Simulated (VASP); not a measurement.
Al: single point with PBE

The system is Al.

```
Al
1.0
     2.99791    0.00000    0.00000
     0.00000    2.99791    0.00000
     0.00000    0.00000    2.99791
Al
1
Direct
  0.00000 0.00000 0.00000
```

| Quantity | Value |
| --- | --- |
| Program | VASP 6.6.1 |
| Task | single point |
| Functional | PBE |
| Potentials or basis | VASP PAW PBE potentials, release 64 (Al) |
| Cutoff | 500 eV |
| k mesh | 8 × 8 × 8 |
| Occupations | methfessel-paxton, width 0.1 eV |
| Spin | no spin polarisation |
| Dipole correction | no |
| Further INCAR settings | ALGO = Normal; EDIFF = 1e-06; NBANDS = 8 |

```json
{
 "Pressure": "-8.3 GPa"
}
```

Levels at points of the mesh, in eV from the Fermi level:
| k point | band 1 | band 2 | band 3 | band 4 | band 5 | band 6 |
| --- | --- | --- | --- | --- | --- | --- |
| (0.00, 0.00, 0.00) | -7.84 | 7.38 | 7.38 | 7.38 | 7.52 | 7.52 |
| (0.50, 0.00, 0.00) | -4.60 | -2.84 | 9.55 | 9.83 | 9.83 | 12.62 |
| (0.50, 0.50, 0.00) | -1.04 | -0.18 | -0.18 | 2.90 | 12.18 | 14.67 |
| (0.50, 0.50, 0.50) | 2.32 | 2.32 | 2.32 | 3.58 | 5.63 | 5.63 |

Run time: 6.1 s on 1 thread of Intel Xeon 8259CL, on a shared host, peak memory 0.13 GiB.
